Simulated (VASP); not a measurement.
A run of VASP 6.6.1:

Contents of INCAR:

```
SYSTEM = BN
PREC = Accurate ; ENCUT = 520
EDIFF = 1E-6 ; ISMEAR = 0
SIGMA = 0.05 ; LREAL = .False.
LASPH = .True. ; NELM = 80
ALGO = Normal ; ISIF = 2
LWAVE = .False. ; LCHARG = .False.
IBRION = 2 ; NSW = 50
EDIFFG = -0.01
```

File KPOINTS:

```
Automatic mesh
0
Gamma
  12 12 4
  0 0 0
```

The input POSCAR:

```
BN
1.0
    2.2146330265      0.0000000000      0.0000000000
   -1.1073165133      2.1549757989      0.0000000000
    0.0000000000      0.0000000000      6.7336479570
B N
2 2
Direct
    0.3333333333      0.6666666667      0.2500000000
    0.6666666667      0.3333333333      0.7500000000
    0.3333333333      0.6666666667      0.7500000000
    0.6666666667      0.3333333333      0.2500000000
```

Potentials or basis: VASP PAW LDA potentials, release 64 (B, N).

The run is started by

```bash
$ cat potpaw_LDA.64/B/POTCAR potpaw_LDA.64/N/POTCAR > POTCAR
$ mpirun -np 1 vasp_std > vasp.out
```

Hardware: 1 thread of Intel(R) Xeon(R) Platinum 8488C (Sapphire Rapids) (shared host).

Q: Estimate the wall time of this run.

A: It took 60 s on 1 thread of Intel(R) Xeon(R) Platinum 8488C (Sapphire Rapids) (shared host), peak memory 0.16 GiB. Counts: scf iterations 49, k points 129, ion steps 7.
